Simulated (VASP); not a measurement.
Si3Sn2, 10 atoms in the cell. The structure is hexagonal, space group P6_3/mmc (No. 194). The conventional cell has a = 3.525 Å, b = 3.525 Å, c = 20.235 Å, α = 90.00°, β = 90.00°, γ = 120.00°. Within 3.3 Å of Si (site symmetry -6m2) lie 6 Si at 2.46 Å. Within 3.3 Å of Si (site symmetry 3m) lie 4 Si at 2.46 to 2.77 Å and 3 Sn at 3.09 Å. Sn (site symmetry 3m) has 4 Si at 3.09 to 3.71 Å and 9 Sn at 3.38 to 3.52 Å within 4.1 Å. 

```yaml
Program: VASP 6.6.1
Task: single point
Functional: PBE
Potentials_or_basis: VASP PAW PBE potentials, release 64 (Si, Sn_d)
Cutoff: 520 eV
k_mesh: 12 × 12 × 2
Occupations: gaussian, width 0.1 eV
Spin: no spin polarisation
Dipole_correction: no
Further_INCAR_settings: ALGO = Normal; EDIFF = 1e-06; NBANDS = 51
```

Potentials or basis: VASP PAW PBE potentials, release 64 (Si, Sn_d).

Run with:

```console
$ cat potpaw_PBE.64/Si/POTCAR potpaw_PBE.64/Sn_d/POTCAR > POTCAR
$ mpirun -np 1 vasp_std > vasp.out
```

Hardware: 1 thread of Intel(R) Xeon(R) 6975P-C (Granite Rapids), on a shared host.

**Question.** How long does it take, and how much memory?

**Answer.** It took 4.4 min on 1 thread of Intel(R) Xeon(R) 6975P-C (Granite Rapids) (shared host), peak memory 0.52 GiB. Counts: scf iterations 13, k points 38.
